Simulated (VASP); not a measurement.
# In2SiH2 (P4/nmm) in VASP: single point with PBE

Aim: the single point of In2SiH2 with PBE.

All numbers are computed with VASP 6.6.1; they aren't measurements. Logs are shortened: lines on timing, memory, paths and dates and some standing lists are left out, and cuts for length are marked.

### Step 1. The cell of the first run

Symmetry: P4/nmm, No. 129, tetragonal system. Conventional cell: a = 4.776 Å, b = 4.776 Å, c = 7.763 Å, α = 90.00°, β = 90.00°, γ = 90.00°. In (site symmetry 4mm) has 5 H at 1.76 to 2.39 Å within 2.4 Å. In (site symmetry -4m2) has 4 Si at 2.74 Å and 4 H at 3.18 Å and 4 In at 3.38 Å within 3.6 Å. Within 3.5 Å of Si (site symmetry 4mm) lie 5 In at 2.56 to 2.74 Å and 9 H at 3.45 to 3.48 Å. H (site symmetry 4mm) has 1 In at 1.76 Å within 2.3 Å. Within 3.2 Å of H (site symmetry -4m2) lie 4 In at 2.39 Å and 4 H at 2.98 Å.

The cell was generated, and may not be a known phase.

### Step 2. Single point, PBE

Input file INCAR:

```
PREC     = Accurate       # precision mode
ENCUT    = 500            # plane-wave cutoff, eV
EDIFF    = 1E-6           # SCF threshold, eV
ISMEAR   = 0              # smearing method
SIGMA    = 0.15           # smearing width, eV
LREAL    = F              # projectors in reciprocal space
LASPH    = T              # aspherical terms in the spheres
NELM     = 120            # most SCF steps
ALGO     = Normal         # electronic algorithm
ISIF     = 2              # what is computed and relaxed
LWAVE    = F              # write WAVECAR
LCHARG   = F              # write CHGCAR
GGA      = PE             # functional
NBANDS   = 43             # bands
GGA_COMPAT= F
```

Input file KPOINTS:

```
regular mesh
0
Gamma
  3 3 2
```

Input file POSCAR:

```
In2SiH2
1.0
    4.7762099878      0.0000000000      0.0000000000
    0.0000000000      4.7762099878      0.0000000000
    0.0000000000      0.0000000000      7.7626930884
In Si H
4 2 4
Direct
    0.0000000000      0.5000000000      0.0030361099
    0.5000000000      0.0000000000      0.9969638901
    0.5000000000      0.5000000000      0.5000000000
    0.0000000000      0.0000000000      0.5000000000
    0.0000000000      0.5000000000      0.6736913245
    0.5000000000      0.0000000000      0.3263086755
    0.0000000000      0.5000000000      0.2296516381
    0.5000000000      0.0000000000      0.7703483619
    0.5000000000      0.5000000000      0.0000000000
    0.0000000000      0.0000000000      0.0000000000
```

Potentials or basis: VASP PAW PBE potentials, release 64 (In_d, Si, H).

Command:

```sh
$ cat potpaw_PBE.64/In_d/POTCAR potpaw_PBE.64/Si/POTCAR potpaw_PBE.64/H/POTCAR > POTCAR
$ mpirun -np 1 vasp_std > vasp.out
```

OUTCAR:

```text
PREC = Accurate
   ENCUT = 500
   EDIFF = 1E-6
   ISMEAR = 0
   LREAL = F
   LASPH = T
   NELM = 120
   ISIF = 2
   GGA = PE

 ion  position               nearest neighbor table
   1  0.000  0.500  0.003-   7 1.76   9 2.39  10 2.39  10 2.39   9 2.39   5 2.56   2 3.38   2 3.38
                             2 3.38   2 3.38
   2  0.500  0.000  0.997-   8 1.76   9 2.39  10 2.39   9 2.39  10 2.39   6 2.56   1 3.38   1 3.38
                             1 3.38   1 3.38
   3  0.500  0.500  0.500-   5 2.74   6 2.74   6 2.74   5 2.74   4 3.38   4 3.38   4 3.38   4 3.38

   4  0.000  0.000  0.500-   5 2.74   6 2.74   5 2.74   6 2.74   3 3.38   3 3.38   3 3.38   3 3.38

   5  0.000  0.500  0.674-   1 2.56   3 2.74   4 2.74   4 2.74   3 2.74
   6  0.500  0.000  0.326-   2 2.56   3 2.74   4 2.74   3 2.74   4 2.74
   7  0.000  0.500  0.230-   1 1.76
   8  0.500  0.000  0.770-   2 1.76
   9  0.500  0.500  0.000-   1 2.39   2 2.39   2 2.39   1 2.39
  10  0.000  0.000  0.000-   1 2.39   2 2.39   1 2.39   2 2.39

  LATTYP: Found a simple tetragonal cell.
 ALAT       =     4.7762099878
 C/A-ratio  =     1.6252830399

  Lattice vectors:

 A1 = (   4.7762099878,   0.0000000000,   0.0000000000)
 A2 = (   0.0000000000,   4.7762099878,   0.0000000000)
 A3 = (   0.0000000000,   0.0000000000,   7.7626930884)

Analysis of symmetry for initial positions (statically):
=====================================================================
 Subroutine PRICEL returns:
 Original cell was already a primitive cell.

 Routine SETGRP: Setting up the symmetry group for a
 simple tetragonal supercell.

 Subroutine GETGRP returns: Found 16 space group operations
 (whereof  8 operations were pure point group operations)
 out of a pool of 16 trial point group operations.

The static configuration has the point symmetry D_2d.
 The point group associated with its full space group is D_4h.

Analysis of symmetry for dynamics (positions and initial velocities):
=====================================================================
 Subroutine PRICEL returns:
 Original cell was already a primitive cell.

 Routine SETGRP: Setting up the symmetry group for a
 simple tetragonal supercell.

 Subroutine GETGRP returns: Found 16 space group operations
 (whereof  8 operations were pure point group operations)
 out of a pool of 16 trial point group operations.

The dynamic configuration has the point symmetry D_2d.
 The point group associated with its full space group is D_4h.

 Subroutine INISYM returns: Found 16 space group operations
 (whereof  8 operations are pure point group operations),
 and found     1 'primitive' translations

----------------------------------------------------------------------------------------

                                     Primitive cell

  volume of cell :     177.0840

  direct lattice vectors                    reciprocal lattice vectors
     4.776209988  0.000000000  0.000000000     0.209371029  0.000000000  0.000000000
     0.000000000  4.776209988  0.000000000     0.000000000  0.209371029  0.000000000
     0.000000000  0.000000000  7.762693088     0.000000000  0.000000000  0.128821272

  length of vectors
     4.776209988  4.776209988  7.762693088     0.209371029  0.209371029  0.128821272

  position of ions in fractional coordinates (direct lattice)
     0.000000000  0.500000000  0.003036110
     0.500000000  0.000000000  0.996963890
     0.500000000  0.500000000  0.500000000
     0.000000000  0.000000000  0.500000000
     0.000000000  0.500000000  0.673691324
     0.500000000  0.000000000  0.326308676
     0.000000000  0.500000000  0.229651638
     0.500000000  0.000000000  0.770348362
     0.500000000  0.500000000  0.000000000
     0.000000000  0.000000000  0.000000000

  ion indices of the primitive-cell ions
   primitive index   ion index
                 1           1
                 2           2
                 3           3
                 4           4
                 5           5
                 6           6
                 7           7
                 8           8
                 9           9
                10          10

----------------------------------------------------------------------------------------

 KPOINTS: regular mesh

Automatic generation of k-mesh.
 Grid dimensions read from file:
 generate k-points for:    3    3    2

 Generating k-lattice:

  Cartesian coordinates                     Fractional coordinates (reciprocal lattice)
     0.069790343  0.000000000  0.000000000     0.333333333  0.000000000  0.000000000
     0.000000000  0.069790343  0.000000000     0.000000000  0.333333333  0.000000000
     0.000000000  0.000000000  0.064410636     0.000000000  0.000000000  0.500000000

  Length of vectors
     0.069790343  0.069790343  0.064410636

  Shift w.r.t. Gamma in fractional coordinates (k-lattice)
     0.000000000  0.000000000  0.000000000

 Subroutine IBZKPT returns following result:
 ===========================================

 Found      6 irreducible k-points:

 Following reciprocal coordinates:
            Coordinates               Weight
  0.000000  0.000000  0.000000      1.000000
  0.333333  0.000000  0.000000      4.000000
  0.333333  0.333333  0.000000      4.000000
  0.000000  0.000000  0.500000      1.000000
  0.333333  0.000000  0.500000      4.000000
  0.333333  0.333333  0.500000      4.000000
   k-points           NKPTS =      6   k-points in BZ     NKDIM =      6   number of bands    NBANDS=     43
   number of dos      NEDOS =    301   number of ions     NIONS =     10
   total plane-waves  NPLWV =  77760
   dimension x,y,z NGX =    36 NGY =   36 NGZ =   60
   dimension x,y,z NGXF=    72 NGYF=   72 NGZF=  120
   ions per type =               4   2   4
   NGX,Y,Z   is equivalent  to a cutoff of  12.53, 12.53, 12.85 a.u.
   NGXF,Y,Z  is equivalent  to a cutoff of  25.06, 25.06, 25.70 a.u.
 SYSTEM =  unknown system
   PREC   = accura    normal or accurate (medium, high low for compatibility)
   ISTART =      0    job   : 0-new  1-cont  2-samecut
   ICHARG =      2    charge: 1-file 2-atom 10-const
   ISPIN  =      1    spin polarized calculation?
   LNONCOLLINEAR =      F non collinear calculations
   LSORBIT =      F    spin-orbit coupling
   LASPH  =      T    aspherical Exc in radial PAW
   ENCUT  =  500.0 eV  36.75 Ry    6.06 a.u.   8.71  8.71 14.15*2*pi/ulx,y,z
   NELM   =    120;   NELMIN=  2; NELMDL= -5     # of ELM steps
   EDIFF  = 0.1E-05   stopping-criterion for ELM
   LREAL  =      F    real-space projection
   EDIFFG = 0.1E-04   stopping-criterion for IOM
   NSW    =      0    number of steps for IOM
   IBRION =     -1    ionic relax: 0-MD 1-quasi-New 2-CG
   NFREE  =      0    steps in history (QN), initial steepest desc. (CG)
   ISIF   =      2    stress and relaxation
   ISYM   =      2    0-nonsym 1-usesym 2-fastsym
   POTIM  = 0.5000    time-step for ionic-motion
   TEBEG  =    0.0;   TEEND  =   0.0 temperature during run
   PSTRESS=    0.0 pullay stress
   NELECT =      64.0000    total number of electrons
   NUPDOWN=      -1.0000    fix difference up-down
   EMIN   =  10.00;   EMAX   =-10.00  energy-range for DOS
   EFERMI =   0.00;   METHOD = LEGACY
   ISMEAR =     0;   SIGMA  =   0.15  broadening in eV -4-tet -1-fermi 0-gaus
   EFERMI_NEDOS =   21; number of points for ismear=-14 and -15
   IALGO  =     38    algorithm
   IMIX   =      4    mixing-type and parameters
     AMIX     =   0.40;   BMIX     =  1.00
     AMIX_MAG =   1.60;   BMIX_MAG =  1.00
  volume/ion in A,a.u.               =      17.71       119.50
  Fermi-wavevector in a.u.,A,eV,Ry     =   1.166116  2.203640 18.501562  1.359826
  Thomas-Fermi vector in A             =   2.302633
   LORBIT       =      0    0 simple, 1 ext, 2 COOP (PROOUT), +10 PAW based schemes
   GGA     = PE    functional components
   LHFCALC =     F    Hartree Fock is set to
   AEXX    =    0.0000 exact exchange contribution
   IVDW    =     0    specifies the selected vdW correction
   LEPSILON=     F    determine dielectric tensor
   LRPA    =     F    only Hartree local field effects (RPA)
 non-spin polarized calculation
 Gauss-broadening in eV      SIGMA  =   0.15
  energy-cutoff  :      500.00
  volume of cell :      177.08
 maximum number of plane-waves:      4533
 NGX is ok and might be reduce to    36

 number of electron      64.0000039 magnetization

 Free energy of the ion-electron system (eV)
  ---------------------------------------------------
  ext. energy  EPLUGINS =         0.00000000
  ---------------------------------------------------
  free energy    TOTEN  =       -30.42903038 eV

  energy without entropy =      -30.41242051  energy(sigma->0) =      -30.42072544

 E-fermi :   5.2252     XC(G=0):  -9.4392

 val. band max:        4.9004881925   @ k =   0.3333   0.0000   0.0000
 cond. band min:       5.2676927662   @ k =   0.0000   0.0000   0.0000
 fundamental gap:      0.3672045736
 Fermi energy:         5.2252138363

 k-point     1 :       0.0000    0.0000    0.0000
  band No.  band energies     occupation
      1      -9.6380      2.00000
      2      -9.6217      2.00000
      3      -9.5948      2.00000
      4      -9.5067      2.00000
      5      -9.4313      2.00000
      6      -9.4277      2.00000
[... 35 lines left out ...]
     42      10.3122      0.00000
     43      10.9501      0.00000

 k-point     2 :       0.3333    0.0000    0.0000
  band No.  band energies     occupation
      1      -9.5757      2.00000
      2      -9.5433      2.00000
      3      -9.5157      2.00000
      4      -9.4960      2.00000
      5      -9.3750      2.00000
      6      -9.3671      2.00000
[... 176 lines left out ...]
 k-point     6 :       0.3333    0.3333    0.5000
  band No.  band energies     occupation
      1      -9.6042      2.00000
      2      -9.5497      2.00000
      3      -9.4555      2.00000
      4      -9.4517      2.00000
      5      -9.3839      2.00000
      6      -9.3730      2.00000
[... 35 lines left out ...]
     42      10.6498      0.00000
     43      11.0084      0.00000

------------------------ aborting loop because EDIFF is reached ----------------------------------------

  FORCE on cell =-STRESS in cart. coord.  units (eV):
  Direction    XX          YY          ZZ          XY          YZ          ZX
  --------------------------------------------------------------------------------------
  -------------------------------------------------------------------------------------
  Total        0.0917539      0.0917539     -0.1638111      0.0000000      0.0000000      0.0000000
  in kB        0.8301483      0.8301483     -1.4820904      0.0000000      0.0000000      0.0000000
  external PRESSURE =       0.0594021 kB  Pullay stress =       0.0000000 kB

 VOLUME and BASIS-vectors are now :
 -----------------------------------------------------------------------------
  energy-cutoff  :      500.00
  volume of cell :      177.08
      direct lattice vectors                 reciprocal lattice vectors
     4.776209988  0.000000000  0.000000000     0.209371029  0.000000000  0.000000000
     0.000000000  4.776209988  0.000000000     0.000000000  0.209371029  0.000000000
     0.000000000  0.000000000  7.762693088     0.000000000  0.000000000  0.128821272

 POSITION                                       TOTAL-FORCE (eV/Angst)
 -----------------------------------------------------------------------------------
      0.00000      2.38810      0.02357         0.000000     -0.000000      0.058666
      2.38810      0.00000      7.73912         0.000000     -0.000000     -0.058666
      2.38810      2.38810      3.88135         0.000000     -0.000000     -0.000000
      0.00000      0.00000      3.88135         0.000000     -0.000000     -0.000000
      0.00000      2.38810      5.22966         0.000000     -0.000000     -0.048309
      2.38810      0.00000      2.53303         0.000000      0.000000      0.048309
      0.00000      2.38810      1.78272         0.000000      0.000000     -0.042085
      2.38810      0.00000      5.97998         0.000000     -0.000000      0.042085
      2.38810      2.38810      0.00000         0.000000     -0.000000     -0.000000
      0.00000      0.00000      0.00000         0.000000      0.000000     -0.000000
 -----------------------------------------------------------------------------------
    total drift:                                0.000000      0.000000      0.000000

  FREE ENERGIE OF THE ION-ELECTRON SYSTEM (eV)
  ---------------------------------------------------
  free  energy   TOTEN  =       -30.4290303765 eV

  energy  without entropy=      -30.4124205094  energy(sigma->0) =      -30.42072544
```

Run time: 43 s. Hardware: 1 thread of Intel Xeon (Emerald Rapids), shared host; peak memory 0.27 GiB.

What came out:

```
Free energy            : -30.4290 eV
Pressure               : 0.0 GPa
Largest force          : 0.059 eV/Å
Band gap on the k mesh : zero (filled and empty bands touch)
```

Forces in eV/Å, atoms in the order of the input:
```
In   0.000  0.000  0.059
In   0.000  0.000 -0.059
In   0.000  0.000  0.000
In   0.000  0.000  0.000
Si   0.000  0.000 -0.048
Si   0.000  0.000  0.048
H    0.000  0.000 -0.042
H    0.000  0.000  0.042
H    0.000  0.000  0.000
H    0.000  0.000  0.000
```

Levels at points of the mesh, in eV from the Fermi level:
| k point | band 29 | band 30 | band 31 | band 32 | band 33 | band 34 | band 35 | band 36 |
| --- | --- | --- | --- | --- | --- | --- | --- | --- |
| (0.00, 0.00, 0.00) | -1.90 | -1.68 | -0.72 | 0.04 | 0.04 | 0.18 | 0.18 | 1.95 |
| (0.00, 0.00, 0.50) | -2.18 | -2.08 | -0.93 | -0.93 | 0.23 | 1.35 | 1.35 | 1.45 |

Caveat: the k points lie up to 0.44 Å⁻¹ apart; spin-orbit coupling is left out, which moves the levels of the heavy elements.

The gap in the log of VASP goes by the Fermi energy; the results here count the filled bands.